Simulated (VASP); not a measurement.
Runs of VASP 6.6.1 on Mg. The structure is that of space group Im-3m (No. 229), or close to it. The cells are those of the table. This isn't the form of Mg at room conditions, which is hcp.

```tsv
cell	k mesh	gap on the mesh (eV)	pressure (GPa)
a = 2.952 Å, angles 109.5°, 1 atom	18 × 18 × 18	none	(b)
a = 2.859 Å, angles 109.5°, 1 atom	18 × 18 × 18	none	12.7
a = 2.811 Å, angles 109.5°, 1 atom	20 × 20 × 20	none	(a)
a = 3.038 Å, angles 109.5°, 1 atom	18 × 18 × 18	none	1.6
a = 2.906 Å, angles 109.5°, 1 atom	18 × 18 × 18	none	9.0
a = 3.121 Å, angles 109.5°, 1 atom	18 × 18 × 18	none	-1.4
```

Alike in all rows: task single point; level PBEsol; potentials or basis VASP PAW PBE potentials, release 64 (Mg); no spin polarisation; cutoff (eV) 600; smearing gaussian 0.05 eV.

**Question.** Estimate the missing entries.

**Answer.** (a) 17.3; (b) 6.0.

Caveats: the PAW data sets were made with another functional, which shifts forces and pressure a little; the cell stands under pressure (at least some runs).

A gap of «none» marks levels without a gap at the run's occupations.

Timing: 6 timed runs behind this (PBEsol single point) took 5.5 to 30 s of wall time each (median 23 s), on one MPI rank of various AMD EPYC and Intel Xeon processors. Launch command: `mpirun -np 1 vasp_std > vasp.out`. The hosts were shared with other jobs, which can slow a run.
